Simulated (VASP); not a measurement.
Runs of VASP 6.6.1 on CaF2. The structure is that of space group Fm-3m (No. 225), or close to it. The cells are those of the table. 

| task | level | potentials or basis | cell | gap on the mesh (eV) | pressure (GPa) | relaxed volume (Å³/atom) |
| --- | --- | --- | --- | --- | --- | --- |
| relaxation of cell and atoms | LDA | VASP PAW LDA potentials, release 64 (Ca_sv, F) | relaxed from a = 3.862 Å, angles 60.0°, 3 atoms | 7.34 | 0.0 | 12.64 |
| single point | LDA | VASP PAW LDA potentials, release 64 (Ca_sv, F) | a = 3.766 Å, angles 60.0°, 3 atoms | 7.36 | (a) | - |
| relaxation of cell and atoms | PBEsol | VASP PAW PBE potentials, release 64 (Ca_sv, F) | relaxed from a = 3.862 Å, angles 60.0°, 3 atoms | 7.21 | 0.0 | (b) |
| single point | PBE+D4 | VASP PAW PBE potentials, release 64 (Ca_sv, F) | a = 3.877 Å, angles 60.0°, 3 atoms | 7.21 | 0.2 | - |
| relaxation of cell and atoms | PBE+D4 | VASP PAW PBE potentials, release 64 (Ca_sv, F) | relaxed from a = 3.862 Å, angles 60.0°, 3 atoms | 7.20 | 0.0 | 13.76 |
| single point | PBEsol | VASP PAW PBE potentials, release 64 (Ca_sv, F) | a = 3.833 Å, angles 60.0°, 3 atoms | 7.23 | 0.3 | - |

Alike in all rows: no spin polarisation; k mesh 6 × 6 × 6; cutoff (eV) 600; smearing gaussian 0.01 eV.

Question: Estimate the missing entries.

Answer: (a) 0.5; (b) 13.30.

Caveats: the PAW data sets were made with another functional, which shifts forces and pressure a little (at least some runs).

A k mesh can miss the band edges.

Wall-clock times with 3 atoms in the input: LDA single point, 17 s; PBEsol single point, 19 s; PBE+D4 single point, 22 s; PBEsol cell relaxation, 28 s; PBE+D4 cell relaxation, 28 s; LDA cell relaxation, 29 s. They ran on one MPI rank of AMD EPYC 7R43 (Zen 3). Launch command: `mpirun -np 1 vasp_std > vasp.out`. This isn't a like-for-like benchmark. The hosts were shared, so the times are rough.
